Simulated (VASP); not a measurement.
# GaN (R3m) in VASP: further runs

The runs below take GaN through single point, with r2SCAN.

All numbers are computed with VASP 6.6.1; they aren't measurements. Logs are shortened: lines on timing, memory, paths and dates and some standing lists are left out, and cuts for length are marked.

## (1) The cell of the first run

Symmetry: R3m, No. 160, trigonal system. Conventional cell: a = 3.187 Å, b = 3.187 Å, c = 7.806 Å, α = 90.00°, β = 90.00°, γ = 120.00°. Ga (site symmetry 3m) has 4 N at 1.73 to 2.04 Å within 2.3 Å. Within 2.3 Å of N (site symmetry 3m) lie 4 Ga at 1.73 to 2.04 Å.

## (2) Single point, r2SCAN

File POSCAR:

```
GaN
1.0
    0.0000000000      2.2535006075      2.2535006075
    2.2535006075      0.0000000000      2.2535006075
    2.2535006075      2.2535006075      0.0000000000
Ga N
1 1
Direct
   -0.0288226704     -0.0288226704     -0.0288226704
    0.7500000000      0.7500000000      0.7500000000
```

File INCAR.step1:

```
SYSTEM = GaN
  ALGO = Normal
  EDIFF = 1E-4
  ENCUT = 520
  GGA = PE
  ISMEAR = 0
  LASPH = .TRUE.
  LCHARG = .FALSE.
  LREAL = .FALSE.
  LWAVE = .TRUE.
  NBANDS = 16
  NELM = 60
  PREC = Accurate
  SIGMA = 0.2
```

File INCAR.step2:

```
SYSTEM = GaN
  ALGO = Normal
  EDIFF = 1E-6
  ENCUT = 520
  ISIF = 2
  ISMEAR = 0
  ISTART = 1
  LASPH = .TRUE.
  LCHARG = .TRUE.
  LELF = .TRUE.
  LMIXTAU = .TRUE.
  LREAL = .FALSE.
  LVHAR = .TRUE.
  LWAVE = .FALSE.
  METAGGA = R2SCAN
  NBANDS = 16
  NELM = 60
  PREC = Accurate
  SIGMA = 0.2
```

File KPOINTS:

```
k-points
0
G
  10 10 10
  0 0 0
```

Potentials or basis: VASP PAW PBE potentials, release 64 (Ga_d, N).

Command:

```bash
$ cat potpaw_PBE.64/Ga_d/POTCAR potpaw_PBE.64/N/POTCAR > POTCAR
$ cp INCAR.step1 INCAR
$ mpirun -np 1 vasp_std > vasp.out
$ cp INCAR.step2 INCAR
$ mpirun -np 1 vasp_std > vasp.out
```

OUTCAR:

```text
SYSTEM = GaN
   EDIFF = 1E-6
   ENCUT = 520
   ISIF = 2
   ISMEAR = 0
   ISTART = 1
   LASPH = .TRUE.
   LREAL = .FALSE.
   METAGGA = R2SCAN
   NELM = 60
   PREC = Accurate

 ion  position               nearest neighbor table
   1  0.971  0.971  0.971-   2 1.73   2 2.04   2 2.04   2 2.04
   2  0.750  0.750  0.750-   1 1.73   1 2.04   1 2.04   1 2.04

  LATTYP: Found a face centered cubic cell.
 ALAT       =     4.5070012150

  Lattice vectors:

 A1 = (   0.0000000000,   2.2535006075,   2.2535006075)
 A2 = (   2.2535006075,   0.0000000000,   2.2535006075)
 A3 = (   2.2535006075,   2.2535006075,   0.0000000000)

Analysis of symmetry for initial positions (statically):
=====================================================================
 Subroutine PRICEL returns:
 Original cell was already a primitive cell.

 Routine SETGRP: Setting up the symmetry group for a
 face centered cubic supercell.

 Subroutine GETGRP returns: Found  6 space group operations
 (whereof  6 operations were pure point group operations)
 out of a pool of 48 trial point group operations.

The static configuration has the point symmetry C_3v.

Analysis of symmetry for dynamics (positions and initial velocities):
=====================================================================
 Subroutine PRICEL returns:
 Original cell was already a primitive cell.

 Routine SETGRP: Setting up the symmetry group for a
 face centered cubic supercell.

 Subroutine GETGRP returns: Found  6 space group operations
 (whereof  6 operations were pure point group operations)
 out of a pool of 48 trial point group operations.

The dynamic configuration has the point symmetry C_3v.

 Subroutine INISYM returns: Found  6 space group operations
 (whereof  6 operations are pure point group operations),
 and found     1 'primitive' translations

----------------------------------------------------------------------------------------

                                     Primitive cell

  volume of cell :      22.8877

  direct lattice vectors                    reciprocal lattice vectors
     0.000000000  2.253500607  2.253500607    -0.221877020  0.221877020  0.221877020
     2.253500607  0.000000000  2.253500607     0.221877020 -0.221877020  0.221877020
     2.253500607  2.253500607  0.000000000     0.221877020  0.221877020 -0.221877020

  length of vectors
     3.186931122  3.186931122  3.186931122     0.384302272  0.384302272  0.384302272

  position of ions in fractional coordinates (direct lattice)
     0.971177330  0.971177330  0.971177330
     0.750000000  0.750000000  0.750000000

  ion indices of the primitive-cell ions
   primitive index   ion index
                 1           1
                 2           2

----------------------------------------------------------------------------------------

 KPOINTS: k-points

Automatic generation of k-mesh.
 Grid dimensions read from file:
 generate k-points for:   10   10   10

 Generating k-lattice:

  Cartesian coordinates                     Fractional coordinates (reciprocal lattice)
    -0.022187702  0.022187702  0.022187702     0.100000000  0.000000000  0.000000000
     0.022187702 -0.022187702  0.022187702     0.000000000  0.100000000  0.000000000
     0.022187702  0.022187702 -0.022187702     0.000000000  0.000000000  0.100000000

  Length of vectors
     0.038430227  0.038430227  0.038430227

  Shift w.r.t. Gamma in fractional coordinates (k-lattice)
     0.000000000  0.000000000  0.000000000

 Subroutine IBZKPT returns following result:
 ===========================================

 Found    116 irreducible k-points:

 Following reciprocal coordinates:
            Coordinates               Weight
  0.000000  0.000000  0.000000      1.000000
  0.100000  0.000000  0.000000      6.000000
  0.100000  0.100000  0.100000      2.000000
  0.200000  0.000000  0.000000      6.000000
  0.200000  0.200000  0.200000      2.000000
  0.300000  0.000000  0.000000      6.000000
[... 16 lines left out ...]
  0.100000  0.100000 -0.400000      6.000000
  0.500000  0.400000  0.500000      6.000000
 [... further k-points ...]
   k-points           NKPTS =    116   k-points in BZ     NKDIM =    116   number of bands    NBANDS=     16
   number of dos      NEDOS =    301   number of ions     NIONS =      2
   total plane-waves  NPLWV =  13824
   dimension x,y,z NGX =    24 NGY =   24 NGZ =   24
   dimension x,y,z NGXF=    48 NGYF=   48 NGZF=   48
   ions per type =               1   1
   NGX,Y,Z   is equivalent  to a cutoff of  12.52, 12.52, 12.52 a.u.
   NGXF,Y,Z  is equivalent  to a cutoff of  25.04, 25.04, 25.04 a.u.
 SYSTEM =  GaN
   PREC   = accura    normal or accurate (medium, high low for compatibility)
   ISTART =      1    job   : 0-new  1-cont  2-samecut
   ICHARG =      0    charge: 1-file 2-atom 10-const
   ISPIN  =      1    spin polarized calculation?
   LNONCOLLINEAR =      F non collinear calculations
   LSORBIT =      F    spin-orbit coupling
   LASPH  =      T    aspherical Exc in radial PAW
   ENCUT  =  520.0 eV  38.22 Ry    6.18 a.u.   5.93  5.93  5.93*2*pi/ulx,y,z
   NELM   =     60;   NELMIN=  2; NELMDL=  0     # of ELM steps
   EDIFF  = 0.1E-05   stopping-criterion for ELM
   LREAL  =      F    real-space projection
   EDIFFG = 0.1E-04   stopping-criterion for IOM
   NSW    =      0    number of steps for IOM
   IBRION =     -1    ionic relax: 0-MD 1-quasi-New 2-CG
   NFREE  =      0    steps in history (QN), initial steepest desc. (CG)
   ISIF   =      2    stress and relaxation
   ISYM   =      2    0-nonsym 1-usesym 2-fastsym
   POTIM  = 0.5000    time-step for ionic-motion
   TEBEG  =    0.0;   TEEND  =   0.0 temperature during run
   PSTRESS=    0.0 pullay stress
   NELECT =      18.0000    total number of electrons
   NUPDOWN=      -1.0000    fix difference up-down
   EMIN   =  10.00;   EMAX   =-10.00  energy-range for DOS
   EFERMI =   0.00;   METHOD = LEGACY
   ISMEAR =     0;   SIGMA  =   0.20  broadening in eV -4-tet -1-fermi 0-gaus
   EFERMI_NEDOS =   21; number of points for ismear=-14 and -15
   IALGO  =     38    algorithm
   IMIX   =      4    mixing-type and parameters
     AMIX     =   0.40;   BMIX     =  1.00
     AMIX_MAG =   1.60;   BMIX_MAG =  1.00
  volume/ion in A,a.u.               =      11.44        77.23
  Fermi-wavevector in a.u.,A,eV,Ry     =   1.511117  2.855596 31.068543  2.283473
  Thomas-Fermi vector in A             =   2.621216
   LORBIT       =      0    0 simple, 1 ext, 2 COOP (PROOUT), +10 PAW based schemes
   METAGGA = R2SCAN    functional components
   LHFCALC =     F    Hartree Fock is set to
   AEXX    =    0.0000 exact exchange contribution
   IVDW    =     0    specifies the selected vdW correction
   LEPSILON=     F    determine dielectric tensor
   LRPA    =     F    only Hartree local field effects (RPA)
 non-spin polarized calculation
 Gauss-broadening in eV      SIGMA  =   0.20
  energy-cutoff  :      520.00
  volume of cell :       22.89
 maximum number of plane-waves:       636
   NGX = 11   NGY = 11   NGZ = 11

 number of electron      18.0000001 magnetization

 Free energy of the ion-electron system (eV)
  ---------------------------------------------------
  ext. energy  EPLUGINS =         0.00000000
  ---------------------------------------------------
  free energy    TOTEN  =       -21.42592520 eV

  energy without entropy =      -21.42592520  energy(sigma->0) =      -21.42592520

 E-fermi :   6.0435     XC(G=0): -12.6221

 val. band max:        5.2413243133   @ k =   0.0000   0.0000   0.0000
 cond. band min:       7.1476403949   @ k =   0.0000   0.0000   0.0000
 fundamental gap:      1.9063160817
 Fermi energy:         6.0434755114

 k-point     1 :       0.0000    0.0000    0.0000
  band No.  band energies     occupation
      1     -11.9563      2.00000
      2      -8.8902      2.00000
      3      -8.8749      2.00000
      4      -8.8749      2.00000
      5      -8.5793      2.00000
      6      -8.5793      2.00000
[... 8 lines left out ...]
     15      24.4070      0.00000
     16      24.4070      0.00000

 k-point     2 :       0.1000    0.0000    0.0000
  band No.  band energies     occupation
      1     -11.8553      2.00000
      2      -8.9258      2.00000
      3      -8.8662      2.00000
      4      -8.7763      2.00000
      5      -8.5803      2.00000
      6      -8.5795      2.00000
[... 8 lines left out ...]
     15      23.2694      0.00000
     16      23.5731      0.00000

 k-point     3 :       0.1000    0.1000    0.1000
  band No.  band energies     occupation
      1     -11.8389      2.00000
      2      -8.8556      2.00000
      3      -8.8556      2.00000
      4      -8.8512      2.00000
      5      -8.5814      2.00000
      6      -8.5814      2.00000
[... 8 lines left out ...]
     15      23.0088      0.00000
     16      23.5252      0.00000

 k-point     4 :       0.2000    0.0000    0.0000
  band No.  band energies     occupation
      1     -11.5961      2.00000
      2      -8.9279      2.00000
      3      -8.8480      2.00000
      4      -8.5907      2.00000
      5      -8.5784      2.00000
      6      -8.5465      2.00000
[... 8 lines left out ...]
     15      22.6723      0.00000
     16      22.8036      0.00000

 k-point     5 :       0.2000    0.2000    0.2000
  band No.  band energies     occupation
      1     -11.5351      2.00000
      2      -8.8106      2.00000
      3      -8.8106      2.00000
      4      -8.6916      2.00000
      5      -8.5807      2.00000
      6      -8.5807      2.00000
[... 8 lines left out ...]
     15      22.0642      0.00000
     16      22.3626      0.00000

 k-point     6 :       0.3000    0.0000    0.0000
  band No.  band energies     occupation
      1     -11.2997      2.00000
      2      -8.9086      2.00000
      3      -8.8358      2.00000
      4      -8.5710      2.00000
      5      -8.5651      2.00000
      6      -8.1602      2.00000
[... 8 lines left out ...]
     15      23.1945      0.00000
     16      23.6208      0.00000

 k-point     7 :       0.3000    0.3000    0.3000
  band No.  band energies     occupation
      1     -11.1878      2.00000
      2      -8.7728      2.00000
      3      -8.7728      2.00000
      4      -8.5601      2.00000
      5      -8.5601      2.00000
      6      -8.3057      2.00000
[... 8 lines left out ...]
     15      22.4749      0.00000
     16      22.4749      0.00000

 k-point     8 :       0.4000    0.0000    0.0000
  band No.  band energies     occupation
      1     -11.0936      2.00000
      2      -8.8907      2.00000
      3      -8.8343      2.00000
      4      -8.5536      2.00000
      5      -8.5454      2.00000
      6      -7.6244      2.00000
[... 8 lines left out ...]
     15      24.7250      0.00000
     16      25.3056      0.00000

 k-point     9 :       0.4000    0.4000    0.4000
  band No.  band energies     occupation
      1     -10.9545      2.00000
      2      -8.7605      2.00000
      3      -8.7605      2.00000
      4      -8.5237      2.00000
      5      -8.5237      2.00000
      6      -7.6904      2.00000
[... 8 lines left out ...]
     15      23.9114      0.00000
     16      23.9115      0.00000
[... 172 lines left out ...]
 k-point    19 :       0.4000    0.1000    0.0000
  band No.  band energies     occupation
      1     -11.1001      2.00000
      2      -8.8705      2.00000
      3      -8.8204      2.00000
      4      -8.5858      2.00000
      5      -8.5419      2.00000
      6      -7.7398      2.00000
[... 8 lines left out ...]
     15      23.8726      0.00000
     16      25.7524      0.00000

 k-point    20 :       0.1000    0.1000   -0.3000
  band No.  band energies     occupation
      1     -11.1043      2.00000
      2      -8.9168      2.00000
      3      -8.8049      2.00000
      4      -8.6070      2.00000
      5      -8.5378      2.00000
      6      -7.7188      2.00000
[... 8 lines left out ...]
     15      23.0458      0.00000
     16      26.2520      0.00000

 k-point    21 :       0.4000    0.3000    0.4000
  band No.  band energies     occupation
      1     -10.9860      2.00000
      2      -8.7699      2.00000
      3      -8.7409      2.00000
      4      -8.5820      2.00000
      5      -8.5152      2.00000
      6      -7.8127      2.00000
[... 8 lines left out ...]
     15      23.6649      0.00000
     16      24.7870      0.00000

 k-point    22 :       0.5000    0.1000    0.0000
  band No.  band energies     occupation
      1     -10.9970      2.00000
      2      -8.8681      2.00000
      3      -8.8244      2.00000
      4      -8.5631      2.00000
      5      -8.5401      2.00000
      6      -7.3014      2.00000
[... 8 lines left out ...]
     15      24.9227      0.00000
     16      26.3463      0.00000

 k-point    23 :       0.1000    0.1000   -0.4000
  band No.  band energies     occupation
      1     -10.9937      2.00000
      2      -8.8895      2.00000
      3      -8.8077      2.00000
      4      -8.5774      2.00000
      5      -8.5353      2.00000
      6      -7.2930      2.00000
[... 8 lines left out ...]
     15      24.1069      0.00000
     16      26.7763      0.00000

 k-point    24 :       0.5000    0.4000    0.5000
  band No.  band energies     occupation
      1     -10.8699      2.00000
      2      -8.7652      2.00000
      3      -8.7409      2.00000
      4      -8.5396      2.00000
      5      -8.5048      2.00000
      6      -7.2754      2.00000
[... 8 lines left out ...]
     15      24.4104      0.00000
     16      25.1839      0.00000

 [... further k-points ...]

------------------------ aborting loop because EDIFF is reached ----------------------------------------

  FORCE on cell =-STRESS in cart. coord.  units (eV):
  Direction    XX          YY          ZZ          XY          YZ          ZX
  --------------------------------------------------------------------------------------
  -------------------------------------------------------------------------------------
  Total        1.0515776      1.0515776      1.0515776      1.9823377      1.9823377      1.9823377
  in kB       73.6120464     73.6120464     73.6120464    138.7666778    138.7666778    138.7666778
  external PRESSURE =      73.6120464 kB  Pullay stress =       0.0000000 kB

 VOLUME and BASIS-vectors are now :
 -----------------------------------------------------------------------------
  energy-cutoff  :      520.00
  volume of cell :       22.89
      direct lattice vectors                 reciprocal lattice vectors
     0.000000000  2.253500607  2.253500607    -0.221877020  0.221877020  0.221877020
     2.253500607  0.000000000  2.253500607     0.221877020 -0.221877020  0.221877020
     2.253500607  2.253500607  0.000000000     0.221877020  0.221877020 -0.221877020

 POSITION                                       TOTAL-FORCE (eV/Angst)
 -----------------------------------------------------------------------------------
      4.37710      4.37710      4.37710         2.872650      2.872650      2.872650
      3.38025      3.38025      3.38025        -2.872650     -2.872650     -2.872650
 -----------------------------------------------------------------------------------
    total drift:                               -0.000867     -0.000867     -0.000869

  FREE ENERGIE OF THE ION-ELECTRON SYSTEM (eV)
  ---------------------------------------------------
  free  energy   TOTEN  =       -21.4259251995 eV

  energy  without entropy=      -21.4259251995  energy(sigma->0) =      -21.42592520
```

Run time: 2.2 min. Hardware: 1 thread of Intel Xeon 8259CL, shared host; peak memory 0.18 GiB.

Results:

- Free energy: -21.4259 eV
- Pressure: 7.4 GPa
- Largest force: 4.976 eV/Å
- Band gap on the k mesh: 1.91 eV

Forces on the atoms (eV/Å):
```
Ga   2.873  2.873  2.873
N   -2.873 -2.873 -2.873
```

Stress tensor (GPa, compression positive):
```
 7.36 13.88 13.88
13.88  7.36 13.88
13.88 13.88  7.36
```

Caveat: the cell differs from its parent crystal (all Ga atoms moved +0.225 Å, as atom 1 towards its neighbour atom 2 (N) at 1.952 Å); the cell stands under pressure; the PAW data sets were made with another functional, which shifts forces and pressure a little.

(Continued in part 2 of 2.)
